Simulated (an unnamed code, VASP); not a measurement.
Ba in VASP and in the unnamed code

```xyz
1
Lattice="0.0000 3.2327 3.2327 3.2327 0.0000 3.2327 3.2327 3.2327 0.0000" Properties=species:S:1:pos:R:3 pbc="T T T"
Ba    0.0000    0.0000    0.0000
```

Alike in both runs: task relaxation of cell and atoms; functional LDA; k mesh 5 × 5 × 5; occupations fermi-dirac, width 0.05 eV; non-collinear spin, spin-orbit coupling.

|  | VASP | unnamed code |
| --- | --- | --- |
| version | VASP 6.6.1 | unnamed code |
| potentials or method | VASP PAW LDA potentials, release 64 (Ba_sv), cutoff 600 eV | all-electron LAPW, relativistic spinors |

|  | VASP | unnamed code | unnamed code less VASP |
| --- | --- | --- | --- |
| net moment per atom (μB) | 0.00 | 0.00 | 0.000 |
| relaxed volume (Å³/atom) | 54.20 | 54.17 | -0.034 |
| relaxed cell length with the largest relative difference (Å) | 4.248 | 4.247 | -0.0009 |

LDA's correlation is that of Perdew and Zunger in VASP and of Perdew and Wang (1992) in the unnamed code. The unnamed code ran all-electron here, and VASP with PAW potentials.

Noted on VASP's run: the volume moved by over 15 %. Noted on the unnamed code's run: the k mesh is thin for a metal, which can move the energy by tens of meV per atom; the volume moved by over 15 %.

How long it took:

|  | VASP | unnamed code |
| --- | --- | --- |
| wall time | not given | 26 s |
| run on | 1 core | 1 thread |
| processor | Intel Xeon Platinum 8488C (Sapphire Rapids) | Arm Neoverse V1 |
| launch command | `mpirun -np 1 vasp_ncl > vasp.out` | `dft run input.yaml --threads 1 --pin off --max-ram 3072MiB --backend cpu --events-out ev --progress --plain --runs-dir out` |

Each time is that of a single run on a host shared with other jobs, which can slow it. The unnamed code's time covers its whole relaxation, of 6 steps. The unnamed code was a development build.
